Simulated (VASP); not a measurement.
# Sb in VASP: single point with PBEsol+D3(BJ)

Aim: the single point of Sb with PBEsol+D3(BJ).

Program: VASP 6.6.1. These are calculated values, not measurements. Logs are shortened: lines on timing, memory, paths and dates and some standing lists are left out, and cuts for length are marked.

## Step 1: The cell of the first run

The cell holds a sheet with vacuum, 2 atoms: a = 4.000 Å, b = 4.000 Å, c = 27.100 Å, α = 90.00°, β = 90.00°, γ = 120.00°.

## Step 2: Single point, PBEsol+D3(BJ)

Contents of INCAR:

```
PREC = Accurate
ENCUT = 400
EDIFF = 1E-6
ISMEAR = 0
SIGMA = 0.03
LREAL = False
LASPH = True
NELM = 120
ALGO = Normal
ISIF = 2
LWAVE = False
LCHARG = False
LDIPOL = True
IDIPOL = 3
DIPOL = 0.5 0.5 0.289
GGA = PS
IVDW = 12
NBANDS = 12
GGA_COMPAT = False
NELMDL = -8
```

Contents of KPOINTS:

```
regular mesh
0
Gamma
  12 12 1
```

Contents of POSCAR:

```
Sb
1.0
    3.9998855346      0.0000000000      0.0000000000
   -1.9999427673      3.4640024852      0.0000000000
    0.0000000000      0.0000000000     27.1000000030
Sb
2
Direct
    0.3333333333      0.6666666667      0.2583268442
    0.6666666667      0.3333333333      0.3191639306
```

Potentials or basis: VASP PAW PBE potentials, release 64 (Sb).

The run is started by

```bash
$ cat potpaw_PBE.64/Sb/POTCAR > POTCAR
$ mpirun -np 1 vasp_std > vasp.out
```

OUTCAR:

```text
PREC = Accurate
   ENCUT = 400
   EDIFF = 1E-6
   ISMEAR = 0
   LREAL = False
   LASPH = True
   NELM = 120
   ISIF = 2
   GGA = PS
   IVDW = 12
   NELMDL = -8
 IVDW          = 12

 ion  position               nearest neighbor table
   1  0.333  0.667  0.258-   2 2.84   2 2.84   2 2.84
   2  0.667  0.333  0.319-   1 2.84   1 2.84   1 2.84

  LATTYP: Found a hexagonal cell.
 ALAT       =     3.9998855346
 C/A-ratio  =     6.7751938821

  Lattice vectors:

 A1 = (   3.9998855346,   0.0000000000,   0.0000000000)
 A2 = (  -1.9999427673,   3.4640024852,   0.0000000000)
 A3 = (   0.0000000000,   0.0000000000,  27.1000000030)

Analysis of symmetry for initial positions (statically):
=====================================================================
 Subroutine PRICEL returns:
 Original cell was already a primitive cell.

 Routine SETGRP: Setting up the symmetry group for a
 hexagonal supercell.

 Subroutine GETGRP returns: Found 12 space group operations
 (whereof  6 operations were pure point group operations)
 out of a pool of 24 trial point group operations.

The static configuration has the point symmetry C_3v.
 The point group associated with its full space group is D_3d.

Analysis of symmetry for dynamics (positions and initial velocities):
=====================================================================
 Subroutine PRICEL returns:
 Original cell was already a primitive cell.

 Routine SETGRP: Setting up the symmetry group for a
 hexagonal supercell.

 Subroutine GETGRP returns: Found 12 space group operations
 (whereof  6 operations were pure point group operations)
 out of a pool of 24 trial point group operations.

The dynamic configuration has the point symmetry C_3v.
 The point group associated with its full space group is D_3d.

 Subroutine INISYM returns: Found 12 space group operations
 (whereof  6 operations are pure point group operations),
 and found     1 'primitive' translations

----------------------------------------------------------------------------------------

                                     Primitive cell

  volume of cell :     375.4871

  direct lattice vectors                    reciprocal lattice vectors
     3.999885535  0.000000000  0.000000000     0.250007154  0.144341698  0.000000000
    -1.999942767  3.464002485  0.000000000     0.000000000  0.288683396  0.000000000
     0.000000000  0.000000000 27.100000003     0.000000000  0.000000000  0.036900369

  length of vectors
     3.999885535  3.999885535 27.100000003     0.288683396  0.288683396  0.036900369

  position of ions in fractional coordinates (direct lattice)
     0.333333333  0.666666667  0.258326844
     0.666666667  0.333333333  0.319163931

  ion indices of the primitive-cell ions
   primitive index   ion index
                 1           1
                 2           2

----------------------------------------------------------------------------------------

 KPOINTS: regular mesh

Automatic generation of k-mesh.
 Grid dimensions read from file:
 generate k-points for:   12   12    1

 Generating k-lattice:

  Cartesian coordinates                     Fractional coordinates (reciprocal lattice)
     0.020833930  0.012028475  0.000000000     0.083333333  0.000000000  0.000000000
     0.000000000  0.024056950  0.000000000     0.000000000  0.083333333  0.000000000
     0.000000000  0.000000000  0.036900369     0.000000000  0.000000000  1.000000000

  Length of vectors
     0.024056950  0.024056950  0.036900369

  Shift w.r.t. Gamma in fractional coordinates (k-lattice)
     0.000000000  0.000000000  0.000000000

 Subroutine IBZKPT returns following result:
 ===========================================

 Found     19 irreducible k-points:

 Following reciprocal coordinates:
            Coordinates               Weight
  0.000000  0.000000  0.000000      1.000000
  0.083333 -0.000000  0.000000      6.000000
  0.166667 -0.000000  0.000000      6.000000
  0.250000  0.000000  0.000000      6.000000
  0.333333 -0.000000  0.000000      6.000000
  0.416667 -0.000000  0.000000      6.000000
[... 11 lines left out ...]
  0.333333  0.250000  0.000000     12.000000
  0.333333  0.333333  0.000000      2.000000
   k-points           NKPTS =     19   k-points in BZ     NKDIM =     19   number of bands    NBANDS=     12
   number of dos      NEDOS =    301   number of ions     NIONS =      2
   total plane-waves  NPLWV = 141120
   dimension x,y,z NGX =    28 NGY =   28 NGZ =  180
   dimension x,y,z NGXF=    56 NGYF=   56 NGZF=  360
   ions per type =               2
   NGX,Y,Z   is equivalent  to a cutoff of  11.64, 11.64, 11.04 a.u.
   NGXF,Y,Z  is equivalent  to a cutoff of  23.28, 23.28, 22.08 a.u.
 SYSTEM =  unknown system
   PREC   = accura    normal or accurate (medium, high low for compatibility)
   ISTART =      0    job   : 0-new  1-cont  2-samecut
   ICHARG =      2    charge: 1-file 2-atom 10-const
   ISPIN  =      1    spin polarized calculation?
   LNONCOLLINEAR =      F non collinear calculations
   LSORBIT =      F    spin-orbit coupling
   LASPH  =      T    aspherical Exc in radial PAW
   ENCUT  =  400.0 eV  29.40 Ry    5.42 a.u.   6.52  6.52 44.19*2*pi/ulx,y,z
   NELM   =    120;   NELMIN=  2; NELMDL= -8     # of ELM steps
   EDIFF  = 0.1E-05   stopping-criterion for ELM
   LREAL  =      F    real-space projection
   EDIFFG = 0.1E-04   stopping-criterion for IOM
   NSW    =      0    number of steps for IOM
   IBRION =     -1    ionic relax: 0-MD 1-quasi-New 2-CG
   NFREE  =      0    steps in history (QN), initial steepest desc. (CG)
   ISIF   =      2    stress and relaxation
   ISYM   =      2    0-nonsym 1-usesym 2-fastsym
   POTIM  = 0.5000    time-step for ionic-motion
   TEBEG  =    0.0;   TEEND  =   0.0 temperature during run
   PSTRESS=    0.0 pullay stress
   NELECT =      10.0000    total number of electrons
   NUPDOWN=      -1.0000    fix difference up-down
   EMIN   =  10.00;   EMAX   =-10.00  energy-range for DOS
   EFERMI =   0.00;   METHOD = LEGACY
   ISMEAR =     0;   SIGMA  =   0.03  broadening in eV -4-tet -1-fermi 0-gaus
   EFERMI_NEDOS =   21; number of points for ismear=-14 and -15
   IALGO  =     38    algorithm
   IMIX   =      4    mixing-type and parameters
     AMIX     =   0.40;   BMIX     =  1.00
     AMIX_MAG =   1.60;   BMIX_MAG =  1.00
  volume/ion in A,a.u.               =     187.74      1266.96
  Fermi-wavevector in a.u.,A,eV,Ry     =   0.488888  0.923865  3.251955  0.239012
  Thomas-Fermi vector in A             =   1.490935
   LORBIT       =      0    0 simple, 1 ext, 2 COOP (PROOUT), +10 PAW based schemes
   GGA     = PS    functional components
   LHFCALC =     F    Hartree Fock is set to
   AEXX    =    0.0000 exact exchange contribution
   IVDW    =    12    specifies the selected vdW correction
   LEPSILON=     F    determine dielectric tensor
   LRPA    =     F    only Hartree local field effects (RPA)
 non-spin polarized calculation
 Gauss-broadening in eV      SIGMA  =   0.03
  energy-cutoff  :      400.00
  volume of cell :      375.49
 maximum number of plane-waves:      6941
 NGX is ok and might be reduce to    28

 dipolmoment           0.000000      0.000000      0.000000 electrons x Angstroem

 number of electron      10.0000000 magnetization

 dipolmoment           0.000000      0.000000     -0.000000 electrons x Angstroem

 Free energy of the ion-electron system (eV)
  ---------------------------------------------------
  ext. energy  EPLUGINS =         0.00000000
  ---------------------------------------------------
  free energy    TOTEN  =        -8.72978391 eV

  energy without entropy =       -8.72978391  energy(sigma->0) =       -8.72978391

 E-fermi :  -2.7094     XC(G=0):  -2.0429

 val. band max:       -2.8552823144   @ k =   0.0000   0.0000   0.0000
 cond. band min:      -1.8161092849   @ k =   0.3333  -0.0000   0.0000
 fundamental gap:      1.0391730295
 Fermi energy:        -2.7093648622

 k-point     1 :       0.0000    0.0000    0.0000
  band No.  band energies     occupation
      1     -14.7284      2.00000
      2      -9.4709      2.00000
      3      -3.8320      2.00000
      4      -2.8553      2.00000
      5      -2.8553      2.00000
      6      -1.1338      0.00000
      7      -0.0300      0.00000
      8      -0.0300      0.00000
      9       1.3078      0.00000
     10       1.5967      0.00000
     11       2.0010      0.00000
     12       2.2695      0.00000

 k-point     2 :       0.0833   -0.0000    0.0000
  band No.  band energies     occupation
      1     -14.6478      2.00000
      2      -9.4520      2.00000
      3      -3.7878      2.00000
      4      -3.6650      2.00000
      5      -3.0507      2.00000
      6      -0.6743      0.00000
      7      -0.0899      0.00000
      8       0.1531      0.00000
      9       1.4249      0.00000
     10       1.6831      0.00000
     11       2.0862      0.00000
     12       2.3597      0.00000

 k-point     3 :       0.1667   -0.0000    0.0000
  band No.  band energies     occupation
      1     -14.4083      2.00000
      2      -9.4309      2.00000
      3      -4.8798      2.00000
      4      -3.6857      2.00000
      5      -3.4772      2.00000
      6      -1.1508      0.00000
      7       0.4907      0.00000
      8       0.5565      0.00000
      9       1.6866      0.00000
     10       1.9497      0.00000
     11       2.3352      0.00000
     12       2.6142      0.00000
[... 211 lines left out ...]
 k-point    18 :       0.3333    0.2500    0.0000
  band No.  band energies     occupation
      1     -12.1765      2.00000
      2     -11.1201      2.00000
      3      -6.6431      2.00000
      4      -5.3421      2.00000
      5      -4.5785      2.00000
      6      -1.4944      0.00000
      7       0.1893      0.00000
      8       0.7936      0.00000
      9       3.3659      0.00000
     10       3.8726      0.00000
     11       4.2611      0.00000
     12       4.7326      0.00000

 k-point    19 :       0.3333    0.3333    0.0000
  band No.  band energies     occupation
      1     -11.6323      2.00000
      2     -11.6323      2.00000
      3      -6.8394      2.00000
      4      -4.9457      2.00000
      5      -4.9457      2.00000
      6      -1.7256      0.00000
      7       0.6124      0.00000
      8       0.6124      0.00000
      9       3.6145      0.00000
     10       4.5783      0.00000
     11       4.5783      0.00000
     12       4.9601      0.00000

------------------------ aborting loop because EDIFF is reached ----------------------------------------

 vacuum level on the upper side and lower side of the slab       (xc-potential included)        -0.006        -0.006

 Edisp (eV)   -0.40394

 E8    (eV) :    -0.2870

  FORCE on cell =-STRESS in cart. coord.  units (eV):
  Direction    XX          YY          ZZ          XY          YZ          ZX
  --------------------------------------------------------------------------------------
  -------------------------------------------------------------------------------------
  Total       0.08239     0.08239     0.19414    -0.00000     0.00000    -0.00000
  in kB       0.35156     0.35156     0.82840    -0.00000     0.00000    -0.00000
  external pressure =        0.51 kB  Pullay stress =        0.00 kB

 VOLUME and BASIS-vectors are now :
 -----------------------------------------------------------------------------
  energy-cutoff  :      400.00
  volume of cell :      375.49
      direct lattice vectors                 reciprocal lattice vectors
     3.999885535  0.000000000  0.000000000     0.250007154  0.144341698  0.000000000
    -1.999942767  3.464002485  0.000000000     0.000000000  0.288683396  0.000000000
     0.000000000  0.000000000 27.100000003     0.000000000  0.000000000  0.036900369

 POSITION                                       TOTAL-FORCE (eV/Angst)
 -----------------------------------------------------------------------------------
     -0.00000      2.30933      7.00066         0.000000      0.000000     -0.121653
      1.99994      1.15467      8.64934         0.000000      0.000000      0.121653
 -----------------------------------------------------------------------------------
    total drift:                               -0.000000      0.000000     -0.000003

  FREE ENERGIE OF THE ION-ELECTRON SYSTEM (eV)
  ---------------------------------------------------
  free  energy   TOTEN  =        -9.1337273144 eV

  energy  without entropy=       -9.1337273144  energy(sigma->0) =       -9.13372731

 vacuum level on the upper side and lower side of the slab         1.808         1.808
```

It took 2.7 min on 1 thread of Intel Xeon 8481C, shared host; peak memory 0.37 GiB.

What came out:

| Property | Result |
| --- | --- |
| Free energy | -9.1337 eV |
| Largest force | 0.122 eV/Å |
| Band gap on the k mesh | 1.04 eV (least direct gap 1.72 eV) |
| Dispersion energy per atom | -0.202 eV |

Forces on the atoms (eV/Å):
```
Sb   0.000  0.000 -0.122
Sb   0.000  0.000  0.122
```

Caveat: the PAW data sets were made with another functional, which shifts forces and pressure a little; spin-orbit coupling is left out, which moves the levels of the heavy elements.
